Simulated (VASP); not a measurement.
# AlIn2Sb3 (P4/mmm) in VASP: further runs, part 2 of 2

VASP 6.6.1.

## (3) Single point, PBE

This run uses another cell than the first one, of 32.35 Å³/atom.

Contents of INCAR:

```
SYSTEM = AlIn2Sb3
PREC = Accurate ; ENCUT = 520
EDIFF = 1E-7 ; ISMEAR = 0
SIGMA = 0.1 ; LREAL = .False.
LASPH = .True. ; NELM = 60
ALGO = Normal ; ISIF = 2
LWAVE = .False. ; LCHARG = .False.
GGA = PE ; NBANDS = 31
```

Contents of KPOINTS:

```
regular mesh
0
Gamma
  4 4 4
  0 0 0
```

Contents of POSCAR:

```
AlIn2Sb3
1.0
    5.8219162374      0.0000000000      0.0000000000
    0.0000000000      5.8219162374      0.0000000000
    0.0000000000      0.0000000000      5.7259677691
Al In Sb
1 2 3
Direct
    0.0000000000      0.0000000000      0.5000000000
    0.0000000000      0.5000000000      0.5000000000
    0.5000000000      0.0000000000      0.5000000000
    0.0000000000      0.0000000000      0.0000000000
    0.5000000000      0.5000000000      0.5000000000
    0.5000000000      0.5000000000      0.0000000000
```

Potentials or basis: VASP PAW PBE potentials, release 64 (Al, In_d, Sb).

On the command line:

```console
> cat potpaw_PBE.64/Al/POTCAR potpaw_PBE.64/In_d/POTCAR potpaw_PBE.64/Sb/POTCAR > POTCAR
> mpirun -np 1 vasp_std > vasp.out
```

OUTCAR:

```text
SYSTEM = AlIn2Sb3
   PREC = Accurate
   ENCUT = 520
   EDIFF = 1E-7
   ISMEAR = 0
   LREAL = .False.
   LASPH = .True.
   NELM = 60
   ISIF = 2
   GGA = PE

 ion  position               nearest neighbor table
   1  0.000  0.000  0.500-   4 2.86   4 2.86   2 2.91   3 2.91   2 2.91   3 2.91
   2  0.000  0.500  0.500-   1 2.91   5 2.91   1 2.91   5 2.91
   3  0.500  0.000  0.500-   1 2.91   5 2.91   5 2.91   1 2.91
   4  0.000  0.000  0.000-   1 2.86   1 2.86
   5  0.500  0.500  0.500-   6 2.86   6 2.86   2 2.91   3 2.91   3 2.91   2 2.91
   6  0.500  0.500  0.000-   5 2.86   5 2.86

  LATTYP: Found a simple tetragonal cell.
 ALAT       =     5.8219162374
 C/A-ratio  =     0.9835194351

  Lattice vectors:

 A1 = (   5.8219162374,   0.0000000000,   0.0000000000)
 A2 = (   0.0000000000,   5.8219162374,   0.0000000000)
 A3 = (   0.0000000000,   0.0000000000,   5.7259677691)

Analysis of symmetry for initial positions (statically):
=====================================================================
 Subroutine PRICEL returns:
 Original cell was already a primitive cell.

 Routine SETGRP: Setting up the symmetry group for a
 simple tetragonal supercell.

 Subroutine GETGRP returns: Found 16 space group operations
 (whereof 16 operations were pure point group operations)
 out of a pool of 16 trial point group operations.

The static configuration has the point symmetry D_4h.

Analysis of symmetry for dynamics (positions and initial velocities):
=====================================================================
 Subroutine PRICEL returns:
 Original cell was already a primitive cell.

 Routine SETGRP: Setting up the symmetry group for a
 simple tetragonal supercell.

 Subroutine GETGRP returns: Found 16 space group operations
 (whereof 16 operations were pure point group operations)
 out of a pool of 16 trial point group operations.

The dynamic configuration has the point symmetry D_4h.

 Subroutine INISYM returns: Found 16 space group operations
 (whereof 16 operations are pure point group operations),
 and found     1 'primitive' translations

----------------------------------------------------------------------------------------

                                     Primitive cell

  volume of cell :     194.0800

  direct lattice vectors                    reciprocal lattice vectors
     5.821916237  0.000000000  0.000000000     0.171764752  0.000000000  0.000000000
     0.000000000  5.821916237  0.000000000     0.000000000  0.171764752  0.000000000
     0.000000000  0.000000000  5.725967769     0.000000000  0.000000000  0.174642967

  length of vectors
     5.821916237  5.821916237  5.725967769     0.171764752  0.171764752  0.174642967

  position of ions in fractional coordinates (direct lattice)
     0.000000000  0.000000000  0.500000000
     0.000000000  0.500000000  0.500000000
     0.500000000  0.000000000  0.500000000
     0.000000000  0.000000000  0.000000000
     0.500000000  0.500000000  0.500000000
     0.500000000  0.500000000  0.000000000

  ion indices of the primitive-cell ions
   primitive index   ion index
                 1           1
                 2           2
                 3           3
[... 29 lines left out ...]

 Following reciprocal coordinates:
            Coordinates               Weight
  0.000000  0.000000  0.000000      1.000000
  0.250000  0.000000  0.000000      4.000000
  0.500000  0.000000  0.000000      2.000000
  0.250000  0.250000  0.000000      4.000000
  0.500000  0.250000  0.000000      4.000000
  0.500000  0.500000  0.000000      1.000000
[... 10 lines left out ...]
  0.500000  0.250000  0.500000      4.000000
  0.500000  0.500000  0.500000      1.000000
   k-points           NKPTS =     18   k-points in BZ     NKDIM =     18   number of bands    NBANDS=     31
   number of dos      NEDOS =    301   number of ions     NIONS =      6
   total plane-waves  NPLWV = 110592
   dimension x,y,z NGX =    48 NGY =   48 NGZ =   48
   dimension x,y,z NGXF=    96 NGYF=   96 NGZF=   96
   ions per type =               1   2   3
   NGX,Y,Z   is equivalent  to a cutoff of  13.71, 13.71, 13.94 a.u.
   NGXF,Y,Z  is equivalent  to a cutoff of  27.41, 27.41, 27.87 a.u.
 SYSTEM =  AlIn2Sb3
   PREC   = accura    normal or accurate (medium, high low for compatibility)
   ISTART =      0    job   : 0-new  1-cont  2-samecut
   ICHARG =      2    charge: 1-file 2-atom 10-const
   ISPIN  =      1    spin polarized calculation?
   LNONCOLLINEAR =      F non collinear calculations
   LSORBIT =      F    spin-orbit coupling
   LASPH  =      T    aspherical Exc in radial PAW
   ENCUT  =  520.0 eV  38.22 Ry    6.18 a.u.  10.82 10.82 10.65*2*pi/ulx,y,z
   NELM   =     60;   NELMIN=  2; NELMDL= -5     # of ELM steps
   EDIFF  = 0.1E-06   stopping-criterion for ELM
   LREAL  =      F    real-space projection
   EDIFFG = 0.1E-05   stopping-criterion for IOM
   NSW    =      0    number of steps for IOM
   IBRION =     -1    ionic relax: 0-MD 1-quasi-New 2-CG
   NFREE  =      0    steps in history (QN), initial steepest desc. (CG)
   ISIF   =      2    stress and relaxation
   ISYM   =      2    0-nonsym 1-usesym 2-fastsym
   POTIM  = 0.5000    time-step for ionic-motion
   TEBEG  =    0.0;   TEEND  =   0.0 temperature during run
   PSTRESS=    0.0 pullay stress
   NELECT =      44.0000    total number of electrons
   NUPDOWN=      -1.0000    fix difference up-down
   EMIN   =  10.00;   EMAX   =-10.00  energy-range for DOS
   EFERMI =   0.00;   METHOD = LEGACY
   ISMEAR =     0;   SIGMA  =   0.10  broadening in eV -4-tet -1-fermi 0-gaus
   EFERMI_NEDOS =   21; number of points for ismear=-14 and -15
   IALGO  =     38    algorithm
   IMIX   =      4    mixing-type and parameters
     AMIX     =   0.40;   BMIX     =  1.00
     AMIX_MAG =   1.60;   BMIX_MAG =  1.00
  volume/ion in A,a.u.               =      32.35       218.29
  Fermi-wavevector in a.u.,A,eV,Ry     =   0.998233  1.886388 13.557798  0.996470
  Thomas-Fermi vector in A             =   2.130443
   LORBIT       =      0    0 simple, 1 ext, 2 COOP (PROOUT), +10 PAW based schemes
   GGA     = PE    functional components
   LHFCALC =     F    Hartree Fock is set to
   AEXX    =    0.0000 exact exchange contribution
   IVDW    =     0    specifies the selected vdW correction
   LEPSILON=     F    determine dielectric tensor
   LRPA    =     F    only Hartree local field effects (RPA)
 non-spin polarized calculation
 Gauss-broadening in eV      SIGMA  =   0.10
  energy-cutoff  :      520.00
  volume of cell :      194.08
 maximum number of plane-waves:      5264
 NGX is ok and might be reduce to    48

 number of electron      43.9999994 magnetization

 Free energy of the ion-electron system (eV)
  ---------------------------------------------------
  ext. energy  EPLUGINS =         0.00000000
  ---------------------------------------------------
  free energy    TOTEN  =       -18.88431569 eV

  energy without entropy =      -18.86435867  energy(sigma->0) =      -18.87433718

 E-fermi :   5.1562     XC(G=0):  -8.9288

 val. band max:        5.1167495661   @ k =   0.2500   0.2500   0.0000
 cond. band min:       5.2022514767   @ k =   0.0000   0.0000   0.0000
 fundamental gap:      0.0855019106
 Fermi energy:         5.1562061719

 k-point     1 :       0.0000    0.0000    0.0000
  band No.  band energies     occupation
      1      -9.6334      2.00000
      2      -9.4698      2.00000
      3      -9.4646      2.00000
      4      -9.4456      2.00000
      5      -9.4456      2.00000
      6      -9.4131      2.00000
[... 601 lines left out ...]
     30       8.6427      0.00000
     31       8.6427      0.00000

------------------------ aborting loop because EDIFF is reached ----------------------------------------

  FORCE on cell =-STRESS in cart. coord.  units (eV):
  Direction    XX          YY          ZZ          XY          YZ          ZX
  --------------------------------------------------------------------------------------
  -------------------------------------------------------------------------------------
  Total       -0.3016584     -0.3016584     -0.1819968      0.0000000      0.0000000      0.0000000
  in kB       -2.4902633     -2.4902633     -1.5024277      0.0000000      0.0000000      0.0000000
  external PRESSURE =      -2.1609848 kB  Pullay stress =       0.0000000 kB

 VOLUME and BASIS-vectors are now :
 -----------------------------------------------------------------------------
  energy-cutoff  :      520.00
  volume of cell :      194.08
      direct lattice vectors                 reciprocal lattice vectors
     5.821916237  0.000000000  0.000000000     0.171764752  0.000000000  0.000000000
     0.000000000  5.821916237  0.000000000     0.000000000  0.171764752  0.000000000
     0.000000000  0.000000000  5.725967769     0.000000000  0.000000000  0.174642967

 POSITION                                       TOTAL-FORCE (eV/Angst)
 -----------------------------------------------------------------------------------
      0.00000      0.00000      2.86298         0.000000      0.000000      0.000000
      0.00000      2.91096      2.86298         0.000000      0.000000      0.000000
      2.91096      0.00000      2.86298         0.000000      0.000000      0.000000
      0.00000      0.00000      0.00000         0.000000      0.000000      0.000000
      2.91096      2.91096      2.86298         0.000000      0.000000      0.000000
      2.91096      2.91096      0.00000         0.000000      0.000000      0.000000
 -----------------------------------------------------------------------------------
    total drift:                                0.000000      0.000000     -0.000000

  FREE ENERGIE OF THE ION-ELECTRON SYSTEM (eV)
  ---------------------------------------------------
  free  energy   TOTEN  =       -18.8843156854 eV

  energy  without entropy=      -18.8643586680  energy(sigma->0) =      -18.87433718
```

Run time: 2.3 min. Hardware: 1 thread of Intel Xeon Platinum 8259CL at 2.50GHz (Skylake/Cascade Lake), shared host; peak memory 0.38 GiB.

What came out:

```yaml
Free_energy: -18.8843 eV
Pressure: -0.2 GPa
Band_gap_on_the_k_mesh: zero (bands 22 and 23 overlap by 1.69 eV)
```

Caveat: spin-orbit coupling is left out, which moves the levels of the heavy elements.

## (4) Relaxation of cell and atoms, PBE

Contents of INCAR:

```
ALGO     = Normal         # electronic algorithm
EDIFF    = 1E-6           # SCF threshold, eV
EDIFFG   = -0.04          # ionic threshold
ENCUT    = 600            # plane-wave cutoff, eV
GGA      = PE             # functional
IBRION   = 2              # ionic algorithm
ISIF     = 3              # what is computed and relaxed
ISMEAR   = 0              # smearing method
LASPH    = True           # aspherical terms in the spheres
LCHARG   = False          # write CHGCAR
LREAL    = False          # projectors in reciprocal space
LWAVE    = False          # write WAVECAR
NELM     = 80             # most SCF steps
NSW      = 90             # ionic steps
PREC     = Accurate       # precision mode
SIGMA    = 0.1            # smearing width, eV
```

Contents of KPOINTS:

```
k-points
0
Gamma
  4 4 4
```

POSCAR: that of step 3 with these lines changed.

```diff
@@ -2,5 +2,5 @@
 1.0
-    5.8219162374      0.0000000000      0.0000000000
-    0.0000000000      5.8219162374      0.0000000000
-    0.0000000000      0.0000000000      5.7259677691
+    5.6428607300      0.0000000000      0.0000000000
+    0.0000000000      5.6428607300      0.0000000000
+    0.0000000000      0.0000000000      5.7242382500
 Al In Sb
```

Potentials or basis: VASP PAW PBE potentials, release 64 (Al, In_d, Sb).

On the command line:

```console
> cat potpaw_PBE.64/Al/POTCAR potpaw_PBE.64/In_d/POTCAR potpaw_PBE.64/Sb/POTCAR > POTCAR
> mpirun -np 1 vasp_std > vasp.out
```

OUTCAR:

```text
EDIFF = 1E-6
   EDIFFG = -0.04
   ENCUT = 600
   GGA = PE
   IBRION = 2
   ISIF = 3
   ISMEAR = 0
   LASPH = True
   LREAL = False
   NELM = 80
   NSW = 90
   PREC = Accurate

 ion  position               nearest neighbor table
   1  0.000  0.000  0.500-   2 2.82   3 2.82   2 2.82   3 2.82   4 2.86   4 2.86
   2  0.000  0.500  0.500-   1 2.82   5 2.82   1 2.82   5 2.82   3 3.99   3 3.99   3 3.99   3 3.99

   3  0.500  0.000  0.500-   1 2.82   5 2.82   5 2.82   1 2.82   2 3.99   2 3.99   2 3.99   2 3.99

   4  0.000  0.000  0.000-   1 2.86   1 2.86
   5  0.500  0.500  0.500-   2 2.82   3 2.82   3 2.82   2 2.82   6 2.86   6 2.86
   6  0.500  0.500  0.000-   5 2.86   5 2.86

  LATTYP: Found a simple tetragonal cell.
 ALAT       =     5.6428607300
 C/A-ratio  =     1.0144213235

  Lattice vectors:
[... 189 lines left out ...]
  -------------------------------------------------------------------------------------
  Total        3.6226417      3.6226417      0.7981104      0.0000000      0.0000000      0.0000000
  in kB       31.8434121     31.8434121      7.0154768      0.0000000      0.0000000      0.0000000
  external PRESSURE =      23.5674336 kB  Pullay stress =       0.0000000 kB
[... 107 lines left out ...]
--------------------------------------- Ionic step        4  -------------------------------------------

 number of electron      43.9999996 magnetization

 Free energy of the ion-electron system (eV)
  ---------------------------------------------------
  ext. energy  EPLUGINS =         0.00000000
  ---------------------------------------------------
  free energy    TOTEN  =       -18.88447484 eV

  energy without entropy =      -18.86601962  energy(sigma->0) =      -18.87524723

 E-fermi :   5.2226     XC(G=0):  -8.9563

 val. band max:        5.1759974966   @ k =   0.2500   0.2500   0.0000
 cond. band min:       5.2765435871   @ k =   0.2500   0.2500   0.2500
 fundamental gap:      0.1005460904
 Fermi energy:         5.2226168653

 k-point     1 :       0.0000    0.0000    0.0000
  band No.  band energies     occupation
      1      -9.5840      2.00000
      2      -9.4134      2.00000
      3      -9.4074      2.00000
      4      -9.3880      2.00000
      5      -9.3880      2.00000
      6      -9.3570      2.00000
[... 544 lines left out ...]
  FREE ENERGIE OF THE ION-ELECTRON SYSTEM (eV)
  ---------------------------------------------------
  free  energy   TOTEN  =       -18.8844748360 eV

  energy  without entropy=      -18.8660196237  energy(sigma->0) =      -18.87524723

 reached required accuracy - stopping structural energy minimisation
```

OSZICAR:

```text
N       E                     dE             d eps       ncg     rms          rms(c)
DAV:   1     0.354798007213E+03    0.35480E+03   -0.19730E+04   936   0.180E+03
[... 34 lines left out ...]
DAV:   1    -0.188972429124E+02   -0.15130E-01   -0.41058E-01  1012   0.535E+00    0.556E-01
DAV:   2    -0.188876662777E+02    0.95766E-02   -0.30468E-02  1232   0.173E+00    0.301E-01
DAV:   3    -0.188849581030E+02    0.27082E-02   -0.47235E-03  1192   0.752E-01    0.120E-01
DAV:   4    -0.188844763163E+02    0.48179E-03   -0.89618E-04  1214   0.264E-01    0.416E-02
DAV:   5    -0.188844727984E+02    0.35179E-05   -0.14748E-04  1218   0.890E-02    0.276E-02
DAV:   6    -0.188844744899E+02   -0.16915E-05   -0.11105E-05  1220   0.320E-02    0.141E-02
DAV:   7    -0.188844748360E+02   -0.34612E-06   -0.80037E-07   496   0.804E-03
   4 F= -.18884475E+02 E0= -.18875247E+02  d E =-.236203E-02
```

CONTCAR:

```text
AlIn2Sb3
   1.00000000000000
     5.8027895234078590    0.0000000000000000    0.0000000000000000
     0.0000000000000000    5.8027895234078590   -0.0000000000000000
     0.0000000000000000    0.0000000000000000    5.7257613714772626
  Al              In              Sb
     1     2     3
Direct
     0.0000000000000000    0.0000000000000000    0.5000000000000000
     0.0000000000000000    0.5000000000000000    0.5000000000000000
     0.5000000000000000    0.0000000000000000    0.5000000000000000
     0.0000000000000000    0.0000000000000000    0.0000000000000000
     0.5000000000000000    0.5000000000000000    0.5000000000000000
     0.5000000000000000    0.5000000000000000    0.0000000000000000

  0.00000000E+00  0.00000000E+00  0.00000000E+00
  0.00000000E+00  0.00000000E+00  0.00000000E+00
  0.00000000E+00  0.00000000E+00  0.00000000E+00
  0.00000000E+00  0.00000000E+00  0.00000000E+00
  0.00000000E+00  0.00000000E+00  0.00000000E+00
  0.00000000E+00  0.00000000E+00  0.00000000E+00
```

Run time: 5.4 min. Hardware: 1 thread of Intel Xeon Platinum 8259CL at 2.50GHz (Skylake/Cascade Lake), shared host; peak memory 0.41 GiB.

What came out:

* Free energy: -18.8845 eV
* Relaxed volume: 32.13 Å³/atom
* Relaxed cell: a = 5.803 Å, b = 5.803 Å, c = 5.726 Å, α = 90.00°, β = 90.00°, γ = 90.00°
* Space group after relaxing (to 0.1 Å): P4/mmm (No. 123)
* Energy gained by relaxing: 16.3 meV/atom
* Ionic steps: 4
* Pressure after relaxing: 0.0 GPa
* Band gap on the k mesh: zero (bands 22 and 23 overlap by 1.72 eV)

Step by step:
```tsv
step	energy change (eV)	largest force (eV/Å)	pressure (GPa)	volume (Å³)
1	0.0000	0.0000	2.36	182.27
2	-0.0948	0.0000	-0.31	194.28
3	-0.0952	0.0000	-0.16	193.43
4	-0.0976	0.0000	0.00	192.80
```

Final structure:
```xyz
6
Lattice="5.8028 0.0000 0.0000 0.0000 5.8028 0.0000 0.0000 0.0000 5.7258" Properties=species:S:1:pos:R:3 pbc="T T T"
Al    0.0000    0.0000    2.8629
In    0.0000    2.9014    2.8629
In    2.9014    0.0000    2.8629
Sb    0.0000    0.0000    0.0000
Sb    2.9014    2.9014    2.8629
Sb    2.9014    2.9014    0.0000
```

Caveat: spin-orbit coupling is left out, which moves the levels of the heavy elements.

## (5) Single point, PBE

This run uses another cell than the first one, of 32.14 Å³/atom.

Contents of INCAR:

```
SYSTEM = AlIn2Sb3
PREC     = Accurate       ! precision mode
ENCUT    = 520            ! plane-wave cutoff, eV
EDIFF    = 1E-6           ! SCF threshold, eV
ISMEAR   = 0              ! smearing method
SIGMA    = 0.1            ! smearing width, eV
LREAL    = .FALSE.        ! projectors in reciprocal space
LASPH    = .TRUE.         ! aspherical terms in the spheres
NELM     = 100            ! most SCF steps
ALGO     = Normal         ! electronic algorithm
ISIF     = 2              ! what is computed and relaxed
LWAVE    = .FALSE.        ! write WAVECAR
LCHARG   = .FALSE.        ! write CHGCAR
GGA      = PE             ! functional
NBANDS   = 31             ! bands
```

Contents of KPOINTS:

```
Automatic mesh
0
G
  8 8 8
  0 0 0
```

POSCAR: that of step 4 with these lines changed.

```diff
@@ -2,5 +2,5 @@
 1.0
-    5.6428607300      0.0000000000      0.0000000000
-    0.0000000000      5.6428607300      0.0000000000
-    0.0000000000      0.0000000000      5.7242382500
+    5.8099916302      0.0000000000      0.0000000000
+    0.0000000000      5.8099916302      0.0000000000
+    0.0000000000      0.0000000000      5.7135419497
 Al In Sb
```

On the command line:

```console
> cat potpaw_PBE.64/Al/POTCAR potpaw_PBE.64/In_d/POTCAR potpaw_PBE.64/Sb/POTCAR > POTCAR
> mpirun -np 1 vasp_std > vasp.out
```

It took 6.1 min on 1 thread of Intel Xeon Platinum 8259CL at 2.50GHz (Skylake/Cascade Lake), shared host; peak memory 0.59 GiB.

It converged, with:

| Quantity | Value |
| --- | --- |
| Free energy | -18.8408 eV |
| Pressure | 0.0 GPa |
| Band gap on the k mesh | zero (bands 22 and 23 overlap by 1.79 eV) |

Levels at points of the mesh, in eV from the Fermi level:
```tsv
k point	band 20	band 21	band 22	band 23	band 24	band 25
(0.00, 0.00, 0.00)	-1.14	-1.14	-0.17	-0.17	0.07	2.12
(0.50, 0.00, 0.00)	-2.22	-0.08	-0.03	0.37	0.96	1.49
(0.50, 0.50, 0.00)	-1.25	0.22	0.22	0.72	0.72	2.50
(0.00, 0.00, 0.50)	-1.32	-0.29	-0.29	0.01	0.74	0.74
(0.50, 0.00, 0.50)	-1.39	-0.82	-0.71	0.53	0.77	1.14
(0.50, 0.50, 0.50)	0.78	1.01	1.20	1.20	1.30	1.30
```

Caveat: spin-orbit coupling is left out, which moves the levels of the heavy elements.

## (6) Overview

```tsv
task	cell	k mesh	cutoff (eV)	gap on the mesh (eV)	pressure (GPa)
single point	a = 5.643, b = 5.643, c = 5.724 Å, 6 atoms	4 × 4 × 4	520	none	2.3
single point	a = 5.822, b = 5.822, c = 5.726 Å, 6 atoms	4 × 4 × 4	520	none	-0.2
relaxation of cell and atoms	relaxed from a = 5.643, b = 5.643, c = 5.724 Å, 6 atoms	4 × 4 × 4	600	none	0.0
single point	a = 5.810, b = 5.810, c = 5.714 Å, 6 atoms	8 × 8 × 8	520	none	0.0
```

Alike in all rows: level PBE; potentials or basis VASP PAW PBE potentials, release 64 (Al, In_d, Sb); no spin polarisation; smearing gaussian 0.1 eV.

Caveats: spin-orbit coupling is left out, which moves the levels of the heavy elements.

Absolute energies hang on the potentials; compare differences alone.

The gap in the log of VASP goes by the Fermi energy; the results here count the filled bands.